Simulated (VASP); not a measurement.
# TiSi2 (Fddd) in VASP: relaxation of shape and atoms at fixed volume with PBE

Aim: the relaxation of shape and atoms at fixed volume of TiSi2 with PBE.

Everything below comes from runs of VASP 6.6.1. Logs are shortened: lines on timing, memory, paths and dates and some standing lists are left out, and cuts for length are marked.

## (1) The cell of the first run

It takes space group Fddd (No. 70, orthorhombic). The conventional cell has a = 4.602 Å, b = 7.881 Å, c = 8.258 Å, α = 90.00°, β = 90.00°, γ = 90.00°. Ti (site symmetry 222) has 10 Si at 2.46 to 2.65 Å and 4 Ti at 3.08 Å within 3.2 Å. Within 3.2 Å of Si (site symmetry 2) lie 9 Si at 2.44 to 3.08 Å and 5 Ti at 2.46 to 2.65 Å.

## (2) Relaxation of shape and atoms at fixed volume, PBE (12.48 Å³/atom)

INCAR

```
SYSTEM = TiSi2
ALGO = Normal ; EDIFF = 1E-6
EDIFFG = -0.01 ; ENCUT = 600
GGA = PE ; IBRION = 2
ISIF = 4 ; ISMEAR = 0
LASPH = .True. ; LCHARG = .False.
LREAL = .False. ; LWAVE = .False.
NELM = 80 ; NSW = 50
PREC = Accurate ; SIGMA = 0.1
```

KPOINTS

```
k-points
0
Gamma
  10 10 10
  0 0 0
```

POSCAR

```
TiSi2
1.0
    0.0000000000      3.9403658284      4.1288898073
    2.3010236852      0.0000000000      4.1288898073
    2.3010236852      3.9403658284      0.0000000000
Ti Si
2 4
Direct
    0.7500000000      0.7500000000      0.7500000000
    0.5000000000      0.5000000000      0.5000000000
    0.0863242233      0.4136757767      0.0863242233
    0.4136757767      0.0863242233      0.4136757767
    0.1636757767      0.8363242233      0.1636757767
    0.8363242233      0.1636757767      0.8363242233
```

Potentials or basis: VASP PAW PBE potentials, release 64 (Ti_sv, Si).

Run with:

```
$ cat potpaw_PBE.64/Ti_sv/POTCAR potpaw_PBE.64/Si/POTCAR > POTCAR
$ mpirun -np 1 vasp_std > vasp.out
```

OUTCAR:

```text
SYSTEM = TiSi2
   EDIFF = 1E-6
   EDIFFG = -0.01
   ENCUT = 600
   GGA = PE
   IBRION = 2
   ISIF = 4
   ISMEAR = 0
   LASPH = .True.
   LREAL = .False.
   NELM = 80
   NSW = 50
   PREC = Accurate

 ion  position               nearest neighbor table
   1  0.750  0.750  0.750-   6 2.46   5 2.46   6 2.46   5 2.46   4 2.64   4 2.64   3 2.64   3 2.64
                             3 2.65   4 2.65
   2  0.500  0.500  0.500-   3 2.46   4 2.46   3 2.46   4 2.46   5 2.64   5 2.64   6 2.64   6 2.64
                             5 2.65   6 2.65
   3  0.086  0.414  0.086-   5 2.44   5 2.44   2 2.46   2 2.46   4 2.58   1 2.64   1 2.64   1 2.65
                             4 2.67   4 2.67   6 3.08   6 3.08   6 3.08   6 3.08
   4  0.414  0.086  0.414-   6 2.44   6 2.44   2 2.46   2 2.46   3 2.58   1 2.64   1 2.64   1 2.65
                             3 2.67   3 2.67   5 3.08   5 3.08   5 3.08   5 3.08
   5  0.164  0.836  0.164-   3 2.44   3 2.44   1 2.46   1 2.46   6 2.58   2 2.64   2 2.64   2 2.65
                             6 2.67   6 2.67   4 3.08   4 3.08   4 3.08   4 3.08
   6  0.836  0.164  0.836-   4 2.44   4 2.44   1 2.46   1 2.46   5 2.58   2 2.64   2 2.64   2 2.65
                             5 2.67   5 2.67   3 3.08   3 3.08   3 3.08   3 3.08

  LATTYP: Found a face centered orthorhombic cell.
 ALAT       =     4.6020473704
 B/A-ratio  =     1.7124403602
 C/A-ratio  =     1.7943708419

  Lattice vectors:

 A1 = (   0.0000000000,   3.9403658284,   4.1288898073)
 A2 = (   2.3010236852,   0.0000000000,   4.1288898073)
 A3 = (   2.3010236852,   3.9403658284,   0.0000000000)

Analysis of symmetry for initial positions (statically):
=====================================================================
 Subroutine PRICEL returns:
 Original cell was already a primitive cell.

 Routine SETGRP: Setting up the symmetry group for a
 face centered orthorhombic supercell.

 Subroutine GETGRP returns: Found  8 space group operations
 (whereof  4 operations were pure point group operations)
 out of a pool of  8 trial point group operations.

The static configuration has the point symmetry D_2 .
 The point group associated with its full space group is D_2h.

Analysis of symmetry for dynamics (positions and initial velocities):
=====================================================================
 Subroutine PRICEL returns:
 Original cell was already a primitive cell.

 Routine SETGRP: Setting up the symmetry group for a
 face centered orthorhombic supercell.

 Subroutine GETGRP returns: Found  8 space group operations
 (whereof  4 operations were pure point group operations)
 out of a pool of  8 trial point group operations.

The dynamic configuration has the point symmetry D_2 .
 The point group associated with its full space group is D_2h.

 Subroutine INISYM returns: Found  8 space group operations
 (whereof  4 operations are pure point group operations),
 and found     1 'primitive' translations

----------------------------------------------------------------------------------------

                                     Primitive cell

  volume of cell :      74.8723

  direct lattice vectors                    reciprocal lattice vectors
     0.000000000  3.940365828  4.128889807    -0.217294591  0.126891771  0.121097928
     2.301023685  0.000000000  4.128889807     0.217294591 -0.126891771  0.121097928
     2.301023685  3.940365828  0.000000000     0.217294591  0.126891771 -0.121097928

  length of vectors
     5.707382404  4.726779140  4.563024530     0.279254667  0.279254667  0.279254667

  position of ions in fractional coordinates (direct lattice)
     0.750000000  0.750000000  0.750000000
     0.500000000  0.500000000  0.500000000
     0.086324223  0.413675777  0.086324223
     0.413675777  0.086324223  0.413675777
     0.163675777  0.836324223  0.163675777
     0.836324223  0.163675777  0.836324223

  ion indices of the primitive-cell ions
   primitive index   ion index
                 1           1
                 2           2
                 3           3
                 4           4
                 5           5
                 6           6

----------------------------------------------------------------------------------------

 KPOINTS: k-points

Automatic generation of k-mesh.
 Grid dimensions read from file:
 generate k-points for:   10   10   10

 Generating k-lattice:

  Cartesian coordinates                     Fractional coordinates (reciprocal lattice)
    -0.021729459  0.012689177  0.012109793     0.100000000  0.000000000 -0.000000000
     0.021729459 -0.012689177  0.012109793     0.000000000  0.100000000  0.000000000
     0.021729459  0.012689177 -0.012109793    -0.000000000  0.000000000  0.100000000

  Length of vectors
     0.027925467  0.027925467  0.027925467

  Shift w.r.t. Gamma in fractional coordinates (k-lattice)
     0.000000000  0.000000000  0.000000000

 Subroutine IBZKPT returns following result:
 ===========================================

 Found    171 irreducible k-points:

 Following reciprocal coordinates:
            Coordinates               Weight
  0.000000  0.000000  0.000000      1.000000
  0.100000  0.000000 -0.000000      8.000000
  0.200000  0.000000 -0.000000      8.000000
  0.300000 -0.000000  0.000000      8.000000
  0.400000 -0.000000 -0.000000      8.000000
  0.500000  0.000000  0.000000      4.000000
[... 16 lines left out ...]
  0.300000  0.300000  0.000000      2.000000
  0.400000  0.300000  0.000000      8.000000
 [... further k-points ...]
   k-points           NKPTS =    171   k-points in BZ     NKDIM =    171   number of bands    NBANDS=     24
   number of dos      NEDOS =    301   number of ions     NIONS =      6
   total plane-waves  NPLWV =  69120
   dimension x,y,z NGX =    48 NGY =   40 NGZ =   36
   dimension x,y,z NGXF=    96 NGYF=   80 NGZF=   72
   ions per type =               2   4
   NGX,Y,Z   is equivalent  to a cutoff of  13.98, 14.07, 13.12 a.u.
   NGXF,Y,Z  is equivalent  to a cutoff of  27.96, 28.14, 26.23 a.u.
 SYSTEM =  TiSi2
   PREC   = accura    normal or accurate (medium, high low for compatibility)
   ISTART =      0    job   : 0-new  1-cont  2-samecut
   ICHARG =      2    charge: 1-file 2-atom 10-const
   ISPIN  =      1    spin polarized calculation?
   LNONCOLLINEAR =      F non collinear calculations
   LSORBIT =      F    spin-orbit coupling
   LASPH  =      T    aspherical Exc in radial PAW
   ENCUT  =  600.0 eV  44.10 Ry    6.64 a.u.  11.40  9.44  9.11*2*pi/ulx,y,z
   NELM   =     80;   NELMIN=  2; NELMDL= -5     # of ELM steps
   EDIFF  = 0.1E-05   stopping-criterion for ELM
   LREAL  =      F    real-space projection
   EDIFFG = -.1E-01   stopping-criterion for IOM
   NSW    =     50    number of steps for IOM
   IBRION =      2    ionic relax: 0-MD 1-quasi-New 2-CG
   NFREE  =      1    steps in history (QN), initial steepest desc. (CG)
   ISIF   =      4    stress and relaxation
   ISYM   =      2    0-nonsym 1-usesym 2-fastsym
   POTIM  = 0.5000    time-step for ionic-motion
   TEBEG  =    0.0;   TEEND  =   0.0 temperature during run
   PSTRESS=    0.0 pullay stress
   NELECT =      40.0000    total number of electrons
   NUPDOWN=      -1.0000    fix difference up-down
   EMIN   =  10.00;   EMAX   =-10.00  energy-range for DOS
   EFERMI =   0.00;   METHOD = LEGACY
   ISMEAR =     0;   SIGMA  =   0.10  broadening in eV -4-tet -1-fermi 0-gaus
   EFERMI_NEDOS =   21; number of points for ismear=-14 and -15
   IALGO  =     38    algorithm
   IMIX   =      4    mixing-type and parameters
     AMIX     =   0.40;   BMIX     =  1.00
     AMIX_MAG =   1.60;   BMIX_MAG =  1.00
  volume/ion in A,a.u.               =      12.48        84.21
  Fermi-wavevector in a.u.,A,eV,Ry     =   1.328377  2.510268 24.008625  1.764584
  Thomas-Fermi vector in A             =   2.457619
   LORBIT       =      0    0 simple, 1 ext, 2 COOP (PROOUT), +10 PAW based schemes
   GGA     = PE    functional components
   LHFCALC =     F    Hartree Fock is set to
   AEXX    =    0.0000 exact exchange contribution
   IVDW    =     0    specifies the selected vdW correction
   LEPSILON=     F    determine dielectric tensor
   LRPA    =     F    only Hartree local field effects (RPA)
 conjugate gradient relaxation of ions
 non-spin polarized calculation
 Gauss-broadening in eV      SIGMA  =   0.10
  energy-cutoff  :      600.00
  volume of cell :       74.87
 maximum number of plane-waves:      2536
 NGX is ok and might be reduce to    48

--------------------------------------- Ionic step        1  -------------------------------------------

 number of electron      39.9999999 magnetization

 Free energy of the ion-electron system (eV)
  ---------------------------------------------------
  ext. energy  EPLUGINS =         0.00000000
  ---------------------------------------------------
  free energy    TOTEN  =       -40.04139125 eV

  energy without entropy =      -40.03127941  energy(sigma->0) =      -40.03633533

------------------------ aborting loop because EDIFF is reached ----------------------------------------

  FORCE on cell =-STRESS in cart. coord.  units (eV):
  Direction    XX          YY          ZZ          XY          YZ          ZX
  --------------------------------------------------------------------------------------
  -------------------------------------------------------------------------------------
  Total       10.9634613     10.5782128     11.4703639      0.0000000      0.0000000      0.0000000
  in kB      234.6050452    226.3611858    245.4521603      0.0000000      0.0000000      0.0000000
  external PRESSURE =     235.4727971 kB  Pullay stress =       0.0000000 kB
[... 225 lines left out ...]
  energy  without entropy=      -40.0320585947  energy(sigma->0) =      -40.03717023

--------------------------------------- Ionic step        7  -------------------------------------------

 number of electron      39.9999999 magnetization

 Free energy of the ion-electron system (eV)
  ---------------------------------------------------
  ext. energy  EPLUGINS =         0.00000000
  ---------------------------------------------------
  free energy    TOTEN  =       -40.04229892 eV

  energy without entropy =      -40.03209647  energy(sigma->0) =      -40.03719770

 E-fermi :  11.6234     XC(G=0): -12.2536

 val. band max:       11.5950746675   @ k =  -0.1000   0.3000   0.3000
 cond. band min:      11.6450046620   @ k =   0.0000   0.2000   0.2000
 fundamental gap:      0.0499299944
 Fermi energy:        11.6234487298

 k-point     1 :       0.0000    0.0000    0.0000
  band No.  band energies     occupation
      1     -44.2573      2.00000
      2     -44.2091      2.00000
      3     -20.7386      2.00000
      4     -20.6812      2.00000
      5     -20.5932      2.00000
      6     -20.5723      2.00000
[... 637 lines left out ...]
     23      14.7534      0.00000
     24      15.1128      0.00000

 [... further k-points ...]

------------------------ aborting loop because EDIFF is reached ----------------------------------------

  FORCE on cell =-STRESS in cart. coord.  units (eV):
  Direction    XX          YY          ZZ          XY          YZ          ZX
  --------------------------------------------------------------------------------------
  -------------------------------------------------------------------------------------
  Total       10.9516283     10.9274296     10.9690002      0.0000000      0.0000000      0.0000000
  in kB      234.3518341    233.8340107    234.7235723      0.0000000      0.0000000      0.0000000
  external PRESSURE =     234.3031390 kB  Pullay stress =       0.0000000 kB
[... 21 lines left out ...]
  FREE ENERGIE OF THE ION-ELECTRON SYSTEM (eV)
  ---------------------------------------------------
  free  energy   TOTEN  =       -40.0422989243 eV

  energy  without entropy=      -40.0320964723  energy(sigma->0) =      -40.03719770

 reached required accuracy - stopping structural energy minimisation
```

Run time: 14 min. Hardware: 1 thread of AMD EPYC 9R45 (Zen 5), shared host; peak memory 0.46 GiB.

Results:

```yaml
Free_energy: -40.0423 eV
Energy_gained_by_relaxing: 0.2 meV/atom
Ionic_steps: 7
Pressure_after_relaxing: 23.4 GPa
Largest_force_after_relaxing: 0.006 eV/Å
Band_gap_on_the_k_mesh: zero (bands 20 and 21 overlap by 2.09 eV)
```

Forces on the atoms (eV/Å):
```
Ti   0.000  0.000  0.000
Ti   0.000  0.000  0.000
Si   0.000 -0.006  0.000
Si   0.000  0.006  0.000
Si   0.000  0.006  0.000
Si   0.000 -0.006  0.000
```

Step by step:
```tsv
step	energy change (eV)	largest force (eV/Å)	pressure (GPa)	volume (Å³)
1	0.0000	0.0208	23.55	74.87
2	-0.0003	0.0027	23.34	74.87
3	-0.0009	0.0111	23.43	74.87
4	-0.0009	0.0109	23.42	74.87
5	-0.0007	0.0068	23.38	74.87
6	-0.0009	0.0107	23.42	74.87
7	-0.0009	0.0061	23.43	74.87
```

Final structure:
```xyz
6
Lattice="0.0000 3.9336 4.1369 2.3005 0.0000 4.1369 2.3005 3.9336 0.0000" Properties=species:S:1:pos:R:3 pbc="T T T"
Ti    3.4507    5.9005    6.2054
Ti    2.3005    3.9336    4.1369
Si    1.1502    0.6781    2.0685
Si    1.1502    3.2555    2.0685
Si    2.3005    1.2887    4.1369
Si    2.3005    6.5786    4.1369
```

Levels at points of the mesh, in eV from the Fermi level:
```
           k point  band 16  band 17  band 18  band 19  band 20  band 21  band 22  band 23  band 24
(0.00, 0.00, 0.00)    -2.70    -2.53    -2.00    -1.77    -1.38    -1.04     2.34     3.57     3.78
(0.50, 0.00, 0.00)    -2.56    -2.16    -1.18    -0.09     0.15     1.18     1.58     1.93     2.58
(0.50, 0.50, 0.00)    -3.22    -1.56    -1.56    -1.12    -1.12     0.75     0.75     3.68     3.68
(0.50, 0.00, 0.50)    -2.56    -2.47    -2.47    -0.92    -0.92     1.47     1.47     3.89     3.89
(0.00, 0.50, 0.50)    -1.38    -1.23    -1.23    -0.66    -0.66     0.90     0.90     2.68     2.68
```

The gap in the log of VASP goes by the Fermi energy; the results here count the filled bands.